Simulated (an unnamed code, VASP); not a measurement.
## Two plane-wave programs on TiAl3

```
Ti Al
1.0
    -1.88941    1.88941    4.24189
     1.88941   -1.88941    4.24189
     1.88941    1.88941   -4.24189
Ti Al
1 3
Direct
  0.00000 0.00000 0.00000
  0.50000 0.50000 0.00000
  0.75000 0.25000 0.50000
  0.25000 0.75000 0.50000
```

Alike in both runs: functional LDA; k mesh 16 × 16 × 16; occupations gaussian, width 0.1 eV; no spin polarisation.

The unnamed code relaxed the structure, and its values are those at the end. VASP's run is a single point on that final structure, the one shown.

|  | VASP | unnamed code |
| --- | --- | --- |
| version | VASP 6.6.1 | unnamed code |
| potentials or method | VASP PAW LDA potentials, release 64 (Ti_sv, Al) | scalar-relativistic, plane waves, PAW |
| plane-wave cutoff (eV) | 520 | 420 |
| valence electrons in the cell | 21 | 21 |

|  | VASP | unnamed code | unnamed code less VASP |
| --- | --- | --- | --- |
| gap on the k mesh at the Fermi level (eV) | none | none | - |
| pressure (GPa) | 0.1 | 0.0 | -0.16 |

The unnamed code warns that its potentials were made for another functional, while VASP's fit it. LDA's correlation is that of Perdew and Zunger in VASP and of Perdew and Wang (1992) in the unnamed code. A gap of «none» marks a metal or a gap that the smearing closes.

Time and hardware:

- unnamed code: 13 s of wall time on 4 threads of an Intel Xeon 6975P-C (Granite Rapids), started by `dft run input.yaml --threads 4 --pin off --max-ram 10240MiB --backend cpu --events-out ev --progress --plain --runs-dir out`.

Each run was timed once on a shared host, so it is rough. The unnamed code's time covers its whole relaxation, of 5 steps. The unnamed code was a development build. These times show the scale of the cost.
